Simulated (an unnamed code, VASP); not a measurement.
## Two plane-wave programs on MnNi2S4

```
Mn Ni S
1.0
     0.00000    3.43941    0.00000
     5.97370    0.00000    0.00000
    -2.88420    1.71970   -5.60066
Mn Ni S
1 2 4
Direct
  0.50000 0.50000 0.00000
  0.24200 0.76730 0.51600
  0.75800 0.23270 0.48400
  0.87000 0.47800 0.26000
  0.13000 0.52200 0.74000
  0.38100 0.94200 0.23800
  0.61900 0.05800 0.76200
```

Alike in both runs: task single point; functional r2SCAN; k mesh 7 × 4 × 7; no spin polarisation.

|  | VASP | unnamed code |
| --- | --- | --- |
| version | VASP 6.6.1 | unnamed code |
| potentials or method | VASP PAW PBE potentials, release 64 (Mn_pv, Ni, S), cutoff 520 eV | PAW plane waves |
| occupations | fermi-dirac, width 0.1 eV | fermi-dirac |
| valence electrons in the cell | 57 | 75 |

The unnamed code gave:

```
pressure (GPa)                                                : -14.9
traceless stress, the component that is largest in VASP (GPa) : -3.89
rms of the force components (eV/Å)                            : 0.445
```

Task: Which values does VASP return?

Result: Pressure (GPa): -14.9; traceless stress, the component that is largest in VASP (GPa): -3.86; rms of the force components (eV/Å): 0.440.

VASP's potentials were made for PBE, not for r2SCAN. Atom by atom the forces differ by 0.008 eV/Å (rms over components). VASP's potentials hold 57 valence electrons a cell and the unnamed code's 75, so a difference there can come from the potentials and not from the codes. The unnamed code's warnings: structure snapped to symmetry.
